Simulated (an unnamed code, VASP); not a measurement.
SnO2: VASP beside the unnamed code

Contents of INCAR:

```
SYSTEM = SnO2
PREC = Accurate
ENCUT = 520
EDIFF = 1E-6
ISMEAR = 0
SIGMA = 0.02
LREAL = .False.
LASPH = .True.
NELM = 100
ALGO = Normal
ISIF = 2
LWAVE = .False.
LCHARG = .False.
NBANDS = 64
```

The input KPOINTS:

```
Automatic mesh
0
Gamma
  6 6 6
  0 0 0
```

POSCAR

```
SnO2
1.0
   -3.1431451432      3.2565645188      3.2724381564
    3.1431451432     -3.2565645188      3.2724381564
    3.2588244640      3.3660551987     -3.2724381564
Sn O
4 8
Direct
    1.0000000000      0.2500000000      0.7500000000
    0.0000000000      0.7500000000      0.2500000000
    0.5000000000      0.5000000000      0.5000000000
    0.5000000000      0.0000000000      0.0000000000
    0.1936682507      0.1936682507      0.5000000000
    0.6942436848      0.7466726336      0.9409163184
    0.1936682507      0.6936682507      1.0000000000
    0.3057563152      0.7533273664      0.5590836816
    0.6942436848      0.2466726336      0.4409163184
    0.3057563152      0.2533273664      0.0590836816
    0.8063317493      0.3063317493      0.0000000000
    0.8063317493      0.8063317493      0.5000000000
```

Input for the unnamed code:

```yaml
crystal:
  lattice:
    - [-3.1431451432, 3.2565645188, 3.2724381564]
    - [3.1431451432, -3.2565645188, 3.2724381564]
    - [3.258824464, 3.3660551987, -3.2724381564]
  atoms:
    - { symbol: Sn, position: [1.0, 0.25, 0.75] }
    - { symbol: Sn, position: [0.0, 0.75, 0.25] }
    - { symbol: Sn, position: [0.5, 0.5, 0.5] }
    - { symbol: Sn, position: [0.5, 0.0, 0.0] }
    - { symbol: O, position: [0.1936682507, 0.1936682507, 0.5] }
    - { symbol: O, position: [0.6942436848, 0.7466726336, 0.9409163184] }
    - { symbol: O, position: [0.1936682507, 0.6936682507, 1.0] }
    - { symbol: O, position: [0.3057563152, 0.7533273664, 0.5590836816] }
    - { symbol: O, position: [0.6942436848, 0.2466726336, 0.4409163184] }
    - { symbol: O, position: [0.3057563152, 0.2533273664, 0.0590836816] }
    - { symbol: O, position: [0.8063317493, 0.3063317493, 0.0] }
    - { symbol: O, position: [0.8063317493, 0.8063317493, 0.5] }
basis:
  ecutwfc: 420
kpoints:
  mp_grid: { grid: [6, 6, 6] }
  band_path: { path: [VBM, CBM], npoints: 2 }
hamiltonian:
  xc: lda
scf:
  occupations: { method: gaussian, width: 0.02 }
output:
  forces: true
  stress: true
  eigenvalues: true
checkpoint:
  read: start.run
  write: ck
  compress: false
  write_wavefunctions: false
  write_every: 100000
```

Alike in both runs: task single point; functional LDA; k mesh 6 × 6 × 6; occupations gaussian, width 0.02 eV; no spin polarisation.

|  | VASP | unnamed code |
| --- | --- | --- |
| version | VASP 6.6.1 | unnamed code |
| potentials or method | VASP PAW LDA potentials, release 64 (Sn_d, O) | scalar-relativistic, plane waves, PAW |
| plane-wave cutoff (eV) | 520 | 420 |
| valence electrons in the cell | 104 | 104 |

|  | VASP | unnamed code | unnamed code less VASP |
| --- | --- | --- | --- |
| gap on the k mesh at the Fermi level (eV) | 1.44 | 1.40 | -0.037 |
| least direct gap on the mesh (eV) | 1.44 | 1.40 | -0.037 |
| pressure (GPa) | 6.4 | 5.2 | -1.15 |
| traceless stress, the component that is largest in VASP (GPa) | -3.50 | -3.47 | +0.036 |
| rms of the force components (eV/Å) | 0.008 | 0.000 | -0.0078 |

LDA's correlation is that of Perdew and Zunger in VASP and of Perdew and Wang (1992) in the unnamed code. Atom by atom the forces differ by 0.008 eV/Å (rms over components).

Run times:

- unnamed code: 39 s of wall time on 2 threads of an Arm Neoverse V1, started by `dft run input.yaml --threads 2 --pin off --max-ram 5120MiB --backend cpu --events-out ev --progress --plain --runs-dir out`.

Each run was timed once on a host shared with other jobs, which can slow it. A time includes anything else that the run computed. The unnamed code was a development build.
